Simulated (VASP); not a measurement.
Crystal: InP.

```
In P
1.0
     0.00000    2.95198    2.95198
     2.95198    0.00000    2.95198
     2.95198    2.95198    0.00000
In P
1 1
Direct
  0.00000 0.00000 0.00000
  0.25000 0.25000 0.25000
```

| Property | Result |
| --- | --- |
| Program | VASP 6.6.1 |
| Task | relaxation of cell and atoms |
| Functional | LDA |
| Potentials or basis | VASP PAW LDA potentials, release 64 (In_d, P) |
| Cutoff | 500 eV |
| k mesh | 10 × 10 × 10 |
| Occupations | gaussian, width 0.02 eV |
| Spin | no spin polarisation |

At the start: pressure -2.6 GPa; volume 25.72 Å³/atom.

Problem. Where does the relaxation end?

Solution. Over 6 steps the energy falls by 8.1 meV/atom and the volume is 24.74 Å³/atom (-3.8 %); space group F-43m (No. 216, to 0.1 Å) before and after.

Step by step:
| step | energy change (eV) | largest force (eV/Å) | pressure (GPa) | volume (Å³) |
| --- | --- | --- | --- | --- |
| 1 | 0.0000 | 0.0000 | -2.55 | 51.45 |
| 2 | -0.0113 | 0.0000 | 1.57 | 48.45 |
| 3 | -0.0162 | 0.0000 | -0.02 | 49.48 |
| 4 | -0.0162 | 0.0000 | 0.05 | 49.45 |
| 5 | -0.0162 | 0.0000 | -0.03 | 49.50 |
| 6 | -0.0162 | 0.0000 | 0.01 | 49.48 |

Final structure:
```yaml
crystal:
  lattice:
    - [0.00000, 2.91382, 2.91382]
    - [2.91382, 0.00000, 2.91382]
    - [2.91382, 2.91382, 0.00000]
  atoms:
    - { symbol: In, position: [0.00000, 0.00000, 0.00000] }
    - { symbol: P, position: [0.25000, 0.25000, 0.25000] }
```

Time and hardware: the LDA cell relaxation behind this (2 atoms in its input) needed 2.1 min of wall time on one MPI rank of Intel Xeon (Emerald Rapids). Launch command: `mpirun -np 1 vasp_std > vasp.out`. The host was shared, so the time is rough.
